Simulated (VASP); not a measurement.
# HfC (Fm-3m) in VASP: single point with PBE+D3(BJ)

Aim: the single point of HfC with PBE+D3(BJ).

All numbers are computed with VASP 6.6.1; they aren't measurements. Logs are shortened: lines on timing, memory, paths and dates and some standing lists are left out, and cuts for length are marked.

**1. The cell of the first run**

The structure is cubic, space group Fm-3m (No. 225). Conventional cell: a = 4.650 Å, b = 4.650 Å, c = 4.650 Å, α = 90.00°, β = 90.00°, γ = 90.00°. Within 3.1 Å of Hf (site symmetry m-3m) lie 6 C at 2.33 Å. C (site symmetry m-3m) has 6 Hf at 2.33 Å within 3.1 Å.

**2. Single point, PBE+D3(BJ)**

INCAR reads:

```
SYSTEM = HfC
ALGO = Normal
EDIFF = 1E-6
ENCUT = 600
GGA = PE
GGA_COMPAT = .FALSE.
ISIF = 2
ISMEAR = 1
IVDW = 12
LASPH = .TRUE.
LCHARG = .TRUE.
LELF = .TRUE.
LREAL = .FALSE.
LVHAR = .TRUE.
LWAVE = .FALSE.
NBANDS = 14
NELM = 120
PREC = Accurate
SIGMA = 0.1
```

KPOINTS reads:

```
k-points
0
G
  8 8 8
  0 0 0
```

POSCAR reads:

```
HfC
1.0
    0.0000000000      2.3250000000      2.3250000000
    2.3250000000      0.0000000000      2.3250000000
    2.3250000000      2.3250000000      0.0000000000
Hf C
1 1
Direct
    0.5000000000      0.5000000000      0.5000000000
    0.0000000000      0.0000000000      0.0000000000
```

Potentials or basis: VASP PAW PBE potentials, release 64 (Hf_pv, C).

Run with:

```console
cat potpaw_PBE.64/Hf_pv/POTCAR potpaw_PBE.64/C/POTCAR > POTCAR
mpirun -np 1 vasp_std > vasp.out
```

OUTCAR:

```text
SYSTEM = HfC
   EDIFF = 1E-6
   ENCUT = 600
   GGA = PE
   ISIF = 2
   ISMEAR = 1
   IVDW = 12
   LASPH = .TRUE.
   LREAL = .FALSE.
   NELM = 120
   PREC = Accurate
 IVDW          = 12

 ion  position               nearest neighbor table
   1  0.500  0.500  0.500-   2 2.33   2 2.33   2 2.33   2 2.33   2 2.33   2 2.33
   2  0.000  0.000  0.000-   1 2.33   1 2.33   1 2.33   1 2.33   1 2.33   1 2.33

  LATTYP: Found a face centered cubic cell.
 ALAT       =     4.6500000000

  Lattice vectors:

 A1 = (   0.0000000000,   2.3250000000,   2.3250000000)
 A2 = (   2.3250000000,   0.0000000000,   2.3250000000)
 A3 = (   2.3250000000,   2.3250000000,   0.0000000000)

Analysis of symmetry for initial positions (statically):
=====================================================================
 Subroutine PRICEL returns:
 Original cell was already a primitive cell.

 Routine SETGRP: Setting up the symmetry group for a
 face centered cubic supercell.

 Subroutine GETGRP returns: Found 48 space group operations
 (whereof 48 operations were pure point group operations)
 out of a pool of 48 trial point group operations.

The static configuration has the point symmetry O_h .

Analysis of symmetry for dynamics (positions and initial velocities):
=====================================================================
 Subroutine PRICEL returns:
 Original cell was already a primitive cell.

 Routine SETGRP: Setting up the symmetry group for a
 face centered cubic supercell.

 Subroutine GETGRP returns: Found 48 space group operations
 (whereof 48 operations were pure point group operations)
 out of a pool of 48 trial point group operations.

The dynamic configuration has the point symmetry O_h .

 Subroutine INISYM returns: Found 48 space group operations
 (whereof 48 operations are pure point group operations),
 and found     1 'primitive' translations

----------------------------------------------------------------------------------------

                                     Primitive cell

  volume of cell :      25.1362

  direct lattice vectors                    reciprocal lattice vectors
     0.000000000  2.325000000  2.325000000    -0.215053763  0.215053763  0.215053763
     2.325000000  0.000000000  2.325000000     0.215053763 -0.215053763  0.215053763
     2.325000000  2.325000000  0.000000000     0.215053763  0.215053763 -0.215053763

  length of vectors
     3.288046533  3.288046533  3.288046533     0.372484045  0.372484045  0.372484045

  position of ions in fractional coordinates (direct lattice)
     0.500000000  0.500000000  0.500000000
     0.000000000  0.000000000  0.000000000

  ion indices of the primitive-cell ions
   primitive index   ion index
                 1           1
[... 88 lines left out ...]
   ISMEAR =     1;   SIGMA  =   0.10  broadening in eV -4-tet -1-fermi 0-gaus
   EFERMI_NEDOS =   21; number of points for ismear=-14 and -15
   IALGO  =     38    algorithm
   IMIX   =      4    mixing-type and parameters
     AMIX     =   0.40;   BMIX     =  1.00
     AMIX_MAG =   1.60;   BMIX_MAG =  1.00
  volume/ion in A,a.u.               =      12.57        84.81
  Fermi-wavevector in a.u.,A,eV,Ry     =   1.346949  2.545365 24.684672  1.814272
  Thomas-Fermi vector in A             =   2.474740
   LORBIT       =      0    0 simple, 1 ext, 2 COOP (PROOUT), +10 PAW based schemes
   GGA     = PE    functional components
   LHFCALC =     F    Hartree Fock is set to
   AEXX    =    0.0000 exact exchange contribution
   IVDW    =    12    specifies the selected vdW correction
   LEPSILON=     F    determine dielectric tensor
   LRPA    =     F    only Hartree local field effects (RPA)
 non-spin polarized calculation
 Methfessel and Paxton  Order N= 1 SIGMA  =   0.10
  energy-cutoff  :      600.00
  volume of cell :       25.14
 maximum number of plane-waves:       869
 NGX is ok and might be reduce to    28

 number of electron      14.0000000 magnetization

 Free energy of the ion-electron system (eV)
  ---------------------------------------------------
  ext. energy  EPLUGINS =         0.00000000
  ---------------------------------------------------
  free energy    TOTEN  =       -21.04272680 eV

  energy without entropy =      -21.04231621  energy(sigma->0) =      -21.04258994

 E-fermi :   5.8855     XC(G=0): -12.2849

 val. band max:        5.8578587465   @ k =   0.5000   0.5000   0.0000
 cond. band min:       5.9357922225   @ k =   0.1250   0.1250   0.0000
 fundamental gap:      0.0779334760
 Fermi energy:         5.8855352091

 k-point     1 :       0.0000    0.0000    0.0000
  band No.  band energies     occupation
      1     -23.6197      2.00000
      2     -23.6197      2.00000
      3     -23.6197      2.00000
      4      -6.3551      2.00000
      5       6.9552     -0.00000
      6       6.9552     -0.00000
      7       6.9552     -0.00000
      8       7.3442     -0.00000
      9       7.3442     -0.00000
     10       7.3442     -0.00000
     11       9.3435      0.00000
     12       9.3435      0.00000
     13      12.7820      0.00000
     14      16.9534      0.00000
[... 377 lines left out ...]
      1     -24.1934      2.00000
      2     -23.8639      2.00000
      3     -23.7469      2.00000
      4      -3.2056      2.00000
      5       0.9761      2.00000
      6       3.1957      2.00000
      7       3.4754      2.00000
      8       9.8467      0.00000
      9      10.1628      0.00000
     10      11.9868      0.00000
     11      14.8348      0.00000
     12      15.4822      0.00000
     13      16.9492      0.00000
     14      19.2156      0.00000

 [... further k-points ...]

------------------------ aborting loop because EDIFF is reached ----------------------------------------

 Edisp (eV)   -0.71620

 E8    (eV) :    -0.3410

  FORCE on cell =-STRESS in cart. coord.  units (eV):
  Direction    XX          YY          ZZ          XY          YZ          ZX
  --------------------------------------------------------------------------------------
  -------------------------------------------------------------------------------------
  Total      -0.83043    -0.83043    -0.83043     0.00000     0.00000     0.00000
  in kB     -52.93135   -52.93135   -52.93135     0.00000     0.00000     0.00000
  external pressure =      -52.93 kB  Pullay stress =        0.00 kB

 VOLUME and BASIS-vectors are now :
 -----------------------------------------------------------------------------
  energy-cutoff  :      600.00
  volume of cell :       25.14
      direct lattice vectors                 reciprocal lattice vectors
     0.000000000  2.325000000  2.325000000    -0.215053763  0.215053763  0.215053763
     2.325000000  0.000000000  2.325000000     0.215053763 -0.215053763  0.215053763
     2.325000000  2.325000000  0.000000000     0.215053763  0.215053763 -0.215053763

 POSITION                                       TOTAL-FORCE (eV/Angst)
 -----------------------------------------------------------------------------------
      2.32500      2.32500      2.32500         0.000000      0.000000      0.000000
      0.00000      0.00000      0.00000        -0.000000     -0.000000     -0.000000
 -----------------------------------------------------------------------------------
    total drift:                                0.000000      0.000000      0.000000

  FREE ENERGIE OF THE ION-ELECTRON SYSTEM (eV)
  ---------------------------------------------------
  free  energy   TOTEN  =       -21.7589222971 eV

  energy  without entropy=      -21.7585117058  energy(sigma->0) =      -21.75878543
```

stdout:

```text
POSCAR found type information on POSCAR HfC
 POSCAR found :  2 types and       2 ions
 scaLAPACK will be used
 LDA part: xc-table for (Slater+PW92), standard interpolation
 POSCAR, INCAR and KPOINTS ok, starting setup
 FFT: planning ... GRIDC
 FFT: planning ... GRID_SOFT
 FFT: planning ... GRID
 WAVECAR not read
 entering main loop
```

Run time: 18 s. Hardware: 1 thread of Intel Xeon (Emerald Rapids), shared host; peak memory 0.17 GiB.

Results:

```
Free energy                : -21.7589 eV
Pressure                   : -5.3 GPa
Band gap on the k mesh     : zero (bands 7 and 8 overlap by 1.42 eV)
Dispersion energy per atom : -0.358 eV
```

Caveat: the cell stands under tension; spin-orbit coupling is left out, which moves the levels of the heavy elements.

The gap in the log of VASP goes by the Fermi energy; the results here count the filled bands.